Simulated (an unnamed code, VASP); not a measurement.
## MnAs in VASP and in the unnamed code

INCAR

```
SYSTEM = MnAs
ALGO = Normal
EDIFF = 1E-6
ENCUT = 520
GGA = PE
ISIF = 2
ISMEAR = 0
ISPIN = 2
LASPH = .True.
LCHARG = .False.
LMAXMIX = 4
LORBIT = 11
LREAL = .False.
LWAVE = .False.
MAGMOM = 4.15 0
NBANDS = 20
NELM = 150
PREC = Accurate
SIGMA = 0.05
```

The input KPOINTS:

```
k-points
0
Gamma
  12 12 12
  0 0 0
```

The input POSCAR:

```
MnAs
1.0
    0.0000000000      2.9213054334      2.9213054334
    2.9213054334      0.0000000000      2.9213054334
    2.9213054334      2.9213054334      0.0000000000
Mn As
1 1
Direct
    0.0000000000      0.0000000000      0.0000000000
    0.2500000000      0.2500000000      0.2500000000
```

Input for the unnamed code:

```yaml
crystal:
  lattice:
    - [0.0, 2.9213054334, 2.9213054334]
    - [2.9213054334, 0.0, 2.9213054334]
    - [2.9213054334, 2.9213054334, 0.0]
  atoms:
    - { symbol: Mn, position: [0.0, 0.0, 0.0], spin: 4.15 }
    - { symbol: As, position: [0.25, 0.25, 0.25] }
basis:
  ecutwfc: 420
  ecutrho_ratio: 4
kpoints:
  mp_grid: { grid: [12, 12, 12] }
hamiltonian:
  xc: pbe
scf:
  occupations: { method: gaussian, width: 0.05 }
output:
  forces: true
  stress: true
  eigenvalues: true
  populations: true
magnetization:
  spin_polarized: true
```

Alike in both runs: task single point; functional PBE; k mesh 12 × 12 × 12; occupations gaussian, width 0.05 eV; collinear spin.

|  | VASP | unnamed code |
| --- | --- | --- |
| version | VASP 6.6.1 | unnamed code |
| potentials or method | VASP PAW PBE potentials, release 64 (Mn_pv, As) | scalar-relativistic, plane waves, PAW |
| plane-wave cutoff (eV) | 520 | 420 |
| valence electrons in the cell | 18 | 30 |

The unnamed code gave:

* gap on the k mesh at the Fermi level (eV): none
* pressure (GPa): -3.5
* net moment per atom (μB): 2.00
* size of the moment on the site where the two differ most (μB): 3.81

Estimate VASP's values.

gap on the k mesh at the Fermi level (eV): none; pressure (GPa): -3.4; net moment per atom (μB): 2.00; size of the moment on the site where the two differ most (μB): 3.90.

Site moments also hang on the region over which each program counts them. A gap of «none» marks a metal or a gap that the smearing closes. VASP's potentials hold 18 valence electrons a cell and the unnamed code's 30, so a difference there can come from the potentials and not from the codes.

Time and hardware:

- unnamed code: 12 s of wall time on 2 threads of an Arm Neoverse V1, started by `dft run input.yaml --threads 2 --pin off --max-ram 2662MiB --backend cpu --events-out ev --progress --plain --runs-dir out`.

Each run was timed once on a host shared with other jobs, which can slow it. A time includes anything else that the run computed. The unnamed code was a development build. These times show the scale of the cost.
